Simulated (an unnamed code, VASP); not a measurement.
**Pd in VASP and in the unnamed code**

```
Pd
1.0
     0.00000    1.97018    1.97018
     1.97018    0.00000    1.97018
     1.97018    1.97018    0.00000
Pd
1
Direct
  0.00000 0.00000 0.00000
```

Alike in both runs: task single point; functional LDA; k mesh 23 × 23 × 23; occupations fermi-dirac, width 0.05 eV; collinear spin.

```csv
,VASP,unnamed code
version,VASP 6.6.1,unnamed code
potentials or method,"VASP PAW LDA potentials, release 64 (Pd), cutoff 520 eV","plane waves (420 eV) with PAW, scalar-relativistic"
valence electrons in the cell,10,18
```

```csv
,VASP,unnamed code,unnamed code less VASP
pressure (GPa),-14.1,-14.4,-0.24
net moment per atom (μB),0.00,0.00,-0.001
```

LDA's correlation is that of Perdew and Zunger in VASP and of Perdew and Wang (1992) in the unnamed code. VASP's potentials hold 10 valence electrons a cell and the unnamed code's 18, so a difference there can come from the potentials and not from the codes. The unnamed code's warnings: seeded moment not kept.
